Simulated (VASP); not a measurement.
# Hf4B3 (P6/mmm) in VASP: single point with PBE

Aim: the single point of Hf4B3 with PBE.

All numbers are computed with VASP 6.6.1; they aren't measurements. Logs are shortened: lines on timing, memory, paths and dates and some standing lists are left out, and cuts for length are marked.

## 1. The cell of the first run

The structure is hexagonal, space group P6/mmm (No. 191). The conventional cell has a = 5.302 Å, b = 5.302 Å, c = 7.519 Å, α = 90.00°, β = 90.00°, γ = 120.00°. Hf (site symmetry 6/mmm) has 2 B at 2.23 Å within 3.0 Å. Within 3.5 Å of Hf (site symmetry mmm) lie 6 B at 2.65 to 3.06 Å and 4 Hf at 2.65 Å. B (site symmetry 6mm) has 1 B at 1.53 Å within 2.0 Å. B (site symmetry 6/mmm) has 2 B at 1.53 Å within 2.0 Å.

The cell was generated, and may not be a known phase.

## 2. Single point, PBE

File INCAR:

```
PREC = Accurate
ENCUT = 500
EDIFF = 1E-6
ISMEAR = 0
SIGMA = 0.2
LREAL = False
LASPH = True
NELM = 120
ALGO = Normal
ISIF = 2
LWAVE = False
LCHARG = True
GGA = PE
LELF = True
LVHAR = True
NBANDS = 34
GGA_COMPAT = False
```

File KPOINTS:

```
Automatic mesh
0
Gamma
  4 4 3
```

File POSCAR:

```
Hf4B3
1.0
    5.3018825385      0.0000000000      0.0000000000
   -2.6509412692      4.5915649662      0.0000000000
    0.0000000000      0.0000000000      7.5187966526
Hf B
4 3
Direct
    0.0000000000      0.0000000000      0.0000000000
    0.4999991248      0.0000000000      0.5000000000
    0.0000000000      0.4999991248      0.5000000000
    0.5000008752      0.5000008752      0.5000000000
    0.0000000000      0.0000000000      0.7029417031
    0.0000000000      0.0000000000      0.2970582969
    0.0000000000      0.0000000000      0.5000000000
```

Potentials or basis: VASP PAW PBE potentials, release 64 (Hf_pv, B).

Launch:

```
$ cat potpaw_PBE.64/Hf_pv/POTCAR potpaw_PBE.64/B/POTCAR > POTCAR
$ mpirun -np 1 vasp_std > vasp.out
```

OUTCAR:

```text
PREC = Accurate
   ENCUT = 500
   EDIFF = 1E-6
   ISMEAR = 0
   LREAL = False
   LASPH = True
   NELM = 120
   ISIF = 2
   GGA = PE

 ion  position               nearest neighbor table
   1  0.000  0.000  0.000-   5 2.23   6 2.23
   2  0.500  0.000  0.500-   7 2.65   4 2.65   4 2.65   3 2.65   3 2.65   7 2.65
   3  0.000  0.500  0.500-   7 2.65   4 2.65   4 2.65   2 2.65   2 2.65   7 2.65
   4  0.500  0.500  0.500-   7 2.65   2 2.65   2 2.65   3 2.65   3 2.65   7 2.65
   5  0.000  0.000  0.703-   7 1.53   1 2.23
   6  0.000  0.000  0.297-   7 1.53   1 2.23
   7  0.000  0.000  0.500-   5 1.53   6 1.53   3 2.65   2 2.65   4 2.65   3 2.65   2 2.65   4 2.65

  LATTYP: Found a hexagonal cell.
 ALAT       =     5.3018825385
 C/A-ratio  =     1.4181371613

  Lattice vectors:

 A1 = (   5.3018825385,   0.0000000000,   0.0000000000)
 A2 = (  -2.6509412692,   4.5915649662,   0.0000000000)
 A3 = (   0.0000000000,   0.0000000000,   7.5187966526)

Analysis of symmetry for initial positions (statically):
=====================================================================
 Subroutine PRICEL returns:
 Original cell was already a primitive cell.

 Routine SETGRP: Setting up the symmetry group for a
 hexagonal supercell.

 Subroutine GETGRP returns: Found 24 space group operations
 (whereof 24 operations were pure point group operations)
 out of a pool of 24 trial point group operations.

The static configuration has the point symmetry D_6h.

Analysis of symmetry for dynamics (positions and initial velocities):
=====================================================================
 Subroutine PRICEL returns:
 Original cell was already a primitive cell.

 Routine SETGRP: Setting up the symmetry group for a
 hexagonal supercell.

 Subroutine GETGRP returns: Found 24 space group operations
 (whereof 24 operations were pure point group operations)
 out of a pool of 24 trial point group operations.

The dynamic configuration has the point symmetry D_6h.

 Subroutine INISYM returns: Found 24 space group operations
 (whereof 24 operations are pure point group operations),
 and found     1 'primitive' translations

----------------------------------------------------------------------------------------

                                     Primitive cell

  volume of cell :     183.0371

  direct lattice vectors                    reciprocal lattice vectors
     5.301882539  0.000000000  0.000000000     0.188612251  0.108895334  0.000000000
    -2.650941269  4.591564966  0.000000000     0.000000000  0.217790668  0.000000000
     0.000000000  0.000000000  7.518796653     0.000000000  0.000000000  0.133000006

  length of vectors
     5.301882539  5.301882538  7.518796653     0.217790668  0.217790668  0.133000006

  position of ions in fractional coordinates (direct lattice)
     0.000000000  0.000000000  0.000000000
     0.499999125  0.000000000  0.500000000
     0.000000000  0.499999125  0.500000000
     0.500000875  0.500000875  0.500000000
     0.000000000  0.000000000  0.702941703
     0.000000000  0.000000000  0.297058297
     0.000000000  0.000000000  0.500000000

  ion indices of the primitive-cell ions
   primitive index   ion index
                 1           1
                 2           2
                 3           3
                 4           4
                 5           5
                 6           6
                 7           7

----------------------------------------------------------------------------------------

 KPOINTS: Automatic mesh

Automatic generation of k-mesh.
 Grid dimensions read from file:
 generate k-points for:    4    4    3

 Generating k-lattice:

  Cartesian coordinates                     Fractional coordinates (reciprocal lattice)
     0.047153063  0.027223833  0.000000000     0.250000000  0.000000000  0.000000000
     0.000000000  0.054447667  0.000000000     0.000000000  0.250000000  0.000000000
     0.000000000  0.000000000  0.044333335     0.000000000  0.000000000  0.333333333

  Length of vectors
     0.054447667  0.054447667  0.044333335

  Shift w.r.t. Gamma in fractional coordinates (k-lattice)
     0.000000000  0.000000000  0.000000000

 Subroutine IBZKPT returns following result:
 ===========================================

 Found      8 irreducible k-points:

 Following reciprocal coordinates:
            Coordinates               Weight
  0.000000  0.000000  0.000000      1.000000
  0.250000  0.000000  0.000000      6.000000
  0.500000  0.000000  0.000000      3.000000
  0.250000  0.250000  0.000000      6.000000
  0.000000  0.000000  0.333333      2.000000
  0.250000  0.000000  0.333333     12.000000
  0.500000  0.000000  0.333333      6.000000
  0.250000  0.250000  0.333333     12.000000
   k-points           NKPTS =      8   k-points in BZ     NKDIM =      8   number of bands    NBANDS=     34
   number of dos      NEDOS =    301   number of ions     NIONS =      7
   total plane-waves  NPLWV =  89600
   dimension x,y,z NGX =    40 NGY =   40 NGZ =   56
   dimension x,y,z NGXF=    80 NGYF=   80 NGZF=  112
   ions per type =               4   3
   NGX,Y,Z   is equivalent  to a cutoff of  12.54, 12.54, 12.38 a.u.
   NGXF,Y,Z  is equivalent  to a cutoff of  25.08, 25.08, 24.76 a.u.
 SYSTEM =  unknown system
   PREC   = accura    normal or accurate (medium, high low for compatibility)
   ISTART =      0    job   : 0-new  1-cont  2-samecut
   ICHARG =      2    charge: 1-file 2-atom 10-const
   ISPIN  =      1    spin polarized calculation?
   LNONCOLLINEAR =      F non collinear calculations
   LSORBIT =      F    spin-orbit coupling
   LASPH  =      T    aspherical Exc in radial PAW
   ENCUT  =  500.0 eV  36.75 Ry    6.06 a.u.   9.67  9.67 13.71*2*pi/ulx,y,z
   NELM   =    120;   NELMIN=  2; NELMDL= -5     # of ELM steps
   EDIFF  = 0.1E-05   stopping-criterion for ELM
   LREAL  =      F    real-space projection
   EDIFFG = 0.1E-04   stopping-criterion for IOM
   NSW    =      0    number of steps for IOM
   IBRION =     -1    ionic relax: 0-MD 1-quasi-New 2-CG
   NFREE  =      0    steps in history (QN), initial steepest desc. (CG)
   ISIF   =      2    stress and relaxation
   ISYM   =      2    0-nonsym 1-usesym 2-fastsym
   POTIM  = 0.5000    time-step for ionic-motion
   TEBEG  =    0.0;   TEEND  =   0.0 temperature during run
   PSTRESS=    0.0 pullay stress
   NELECT =      49.0000    total number of electrons
   NUPDOWN=      -1.0000    fix difference up-down
   EMIN   =  10.00;   EMAX   =-10.00  energy-range for DOS
   EFERMI =   0.00;   METHOD = LEGACY
   ISMEAR =     0;   SIGMA  =   0.20  broadening in eV -4-tet -1-fermi 0-gaus
   EFERMI_NEDOS =   21; number of points for ismear=-14 and -15
   IALGO  =     38    algorithm
   IMIX   =      4    mixing-type and parameters
     AMIX     =   0.40;   BMIX     =  1.00
     AMIX_MAG =   1.60;   BMIX_MAG =  1.00
  volume/ion in A,a.u.               =      26.15       176.46
  Fermi-wavevector in a.u.,A,eV,Ry     =   1.055100  1.993851 15.146508  1.113237
  Thomas-Fermi vector in A             =   2.190286
   LORBIT       =      0    0 simple, 1 ext, 2 COOP (PROOUT), +10 PAW based schemes
   GGA     = PE    functional components
   LHFCALC =     F    Hartree Fock is set to
   AEXX    =    0.0000 exact exchange contribution
   IVDW    =     0    specifies the selected vdW correction
   LEPSILON=     F    determine dielectric tensor
   LRPA    =     F    only Hartree local field effects (RPA)
 non-spin polarized calculation
 Gauss-broadening in eV      SIGMA  =   0.20
  energy-cutoff  :      500.00
  volume of cell :      183.04
 maximum number of plane-waves:      4678
 NGX is ok and might be reduce to    40

 number of electron      49.0000004 magnetization

 Free energy of the ion-electron system (eV)
  ---------------------------------------------------
  ext. energy  EPLUGINS =         0.00000000
  ---------------------------------------------------
  free energy    TOTEN  =       -50.37544934 eV

  energy without entropy =      -50.30630668  energy(sigma->0) =      -50.34087801

 E-fermi :   1.4407     XC(G=0):  -8.6566

 val. band max:        1.4199324826   @ k =   0.2500   0.2500   0.0000
 cond. band min:       1.5511089220   @ k =   0.2500   0.2500   0.3333
 fundamental gap:      0.1311764394
 Fermi energy:         1.4407368689

 k-point     1 :       0.0000    0.0000    0.0000
  band No.  band energies     occupation
      1     -30.9517      2.00000
      2     -30.9517      2.00000
      3     -30.3557      2.00000
      4     -30.1008      2.00000
      5     -29.4942      2.00000
      6     -29.4942      2.00000
[... 26 lines left out ...]
     33       4.3940      0.00000
     34       4.4816      0.00000

 k-point     2 :       0.2500    0.0000    0.0000
  band No.  band energies     occupation
      1     -30.9520      2.00000
      2     -30.9518      2.00000
      3     -30.1153      2.00000
      4     -30.1008      2.00000
      5     -29.4404      2.00000
      6     -29.3067      2.00000
[... 26 lines left out ...]
     33       4.0968      0.00000
     34       4.7576      0.00000

 k-point     3 :       0.5000    0.0000    0.0000
  band No.  band energies     occupation
      1     -30.9523      2.00000
      2     -30.9519      2.00000
      3     -30.1007      2.00000
      4     -29.8494      2.00000
      5     -29.0980      2.00000
      6     -29.0346      2.00000
[... 26 lines left out ...]
     33       3.7139      0.00000
     34       3.7234      0.00000
[... 112 lines left out ...]
 k-point     7 :       0.5000    0.0000    0.3333
  band No.  band energies     occupation
      1     -30.9523      2.00000
      2     -30.9519      2.00000
      3     -30.1007      2.00000
      4     -29.8494      2.00000
      5     -29.0980      2.00000
      6     -29.0345      2.00000
[... 26 lines left out ...]
     33       3.6799      0.00000
     34       3.7694      0.00000

 k-point     8 :       0.2500    0.2500    0.3333
  band No.  band energies     occupation
      1     -30.9522      2.00000
      2     -30.9520      2.00000
      3     -30.1007      2.00000
      4     -29.7434      2.00000
      5     -29.3876      2.00000
      6     -29.0983      2.00000
[... 26 lines left out ...]
     33       3.6750      0.00000
     34       3.6934      0.00000

------------------------ aborting loop because EDIFF is reached ----------------------------------------

  FORCE on cell =-STRESS in cart. coord.  units (eV):
  Direction    XX          YY          ZZ          XY          YZ          ZX
  --------------------------------------------------------------------------------------
  -------------------------------------------------------------------------------------
  Total       -0.7112739     -0.7112739      0.0377676     -0.0000000      0.0000000      0.0000000
  in kB       -6.2259877     -6.2259877      0.3305910     -0.0000000      0.0000000      0.0000000
  external PRESSURE =      -4.0404615 kB  Pullay stress =       0.0000000 kB

 VOLUME and BASIS-vectors are now :
 -----------------------------------------------------------------------------
  energy-cutoff  :      500.00
  volume of cell :      183.04
      direct lattice vectors                 reciprocal lattice vectors
     5.301882539  0.000000000  0.000000000     0.188612251  0.108895334  0.000000000
    -2.650941269  4.591564966  0.000000000     0.000000000  0.217790668  0.000000000
     0.000000000  0.000000000  7.518796653     0.000000000  0.000000000  0.133000006

 POSITION                                       TOTAL-FORCE (eV/Angst)
 -----------------------------------------------------------------------------------
      0.00000      0.00000      0.00000         0.000000      0.000000      0.000000
      2.65094      0.00000      3.75940        -0.000000      0.000000      0.000000
     -1.32547      2.29578      3.75940         0.000000      0.000000      0.000000
      1.32547      2.29579      3.75940         0.000000      0.000000      0.000000
      0.00000      0.00000      5.28528         0.000000      0.000000      0.022020
      0.00000      0.00000      2.23352         0.000000     -0.000000     -0.022020
      0.00000      0.00000      3.75940         0.000000      0.000000      0.000000
 -----------------------------------------------------------------------------------
    total drift:                                0.000000      0.000000     -0.000000

  FREE ENERGIE OF THE ION-ELECTRON SYSTEM (eV)
  ---------------------------------------------------
  free  energy   TOTEN  =       -50.3754493375 eV

  energy  without entropy=      -50.3063066782  energy(sigma->0) =      -50.34087801
```

Run time: 71 s. Hardware: 1 thread of Intel Xeon 8481C, shared host; peak memory 0.29 GiB.

What came out:

```yaml
Free_energy: -50.3754 eV
Pressure: -0.4 GPa
Largest_force: 0.022 eV/Å
Band_gap_on_the_k_mesh: zero (an odd number of electrons rules out a gap without spin polarisation)
```

Forces on the atoms (eV/Å):
```
Hf   0.000  0.000  0.000
Hf   0.000  0.000  0.000
Hf   0.000  0.000  0.000
Hf   0.000  0.000  0.000
B    0.000  0.000  0.022
B    0.000  0.000 -0.022
B    0.000  0.000  0.000
```

Caveat: spin-orbit coupling is left out, which moves the levels of the heavy elements; an odd number of electrons without spin polarisation forces a metal; a magnetic or distorted state may lie lower.

The gap in the log of VASP goes by the Fermi energy; the results here count the filled bands.